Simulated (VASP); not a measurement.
Os: single point with BLYP

Os:

```
Os
1.0
     2.79795    0.00000    0.00000
    -1.39898    2.42310    0.00000
     0.00000    0.00000    4.39830
Os
2
Cartesian
  0.0000 1.6154 1.0996
  1.3990 0.8077 3.2987
```

| Property | Result |
| --- | --- |
| Program | VASP 6.6.1 |
| Task | single point |
| Functional | BLYP |
| Potentials or basis | VASP PAW PBE potentials, release 64 (Os_sv_GW) |
| Cutoff | 560 eV |
| k mesh | 21 × 21 × 12 |
| Occupations | fermi-dirac, width 0.1 eV |
| Spin | no spin polarisation |
| Dipole correction | no |
| Further INCAR settings | ALGO = Normal; EDIFF = 1e-06; NBANDS = 23 |

```
Pressure               : 0.1 GPa
Band gap on the k mesh : zero (bands 16 and 17 overlap by 3.52 eV)
```

Stress tensor (GPa, compression positive):
```
-0.19  0.00  0.00
 0.00 -0.19  0.00
 0.00  0.00  0.71
```

Levels at points of the mesh, in eV from the Fermi level:
```csv
k point,band 12,band 13,band 14,band 15,band 16,band 17,band 18,band 19,band 20,band 21
"(0.00, 0.00, 0.00)",-2.81,-2.53,-2.05,-2.05,-1.52,-1.52,0.41,1.49,1.49,8.39
"(0.00, 0.00, 0.50)",-3.22,-3.01,-3.01,-3.01,-3.01,0.75,0.75,0.75,0.75,13.36
```

Wall time 3.6 min on 1 thread of Intel(R) Xeon(R) Platinum 8259CL CPU @ 2.50GHz (Skylake/Cascade Lake), on a shared host, peak memory 0.34 GiB.

Caveat: the PAW data sets were made with another functional, which shifts forces and pressure a little; spin-orbit coupling is left out, which moves the levels of the heavy elements.
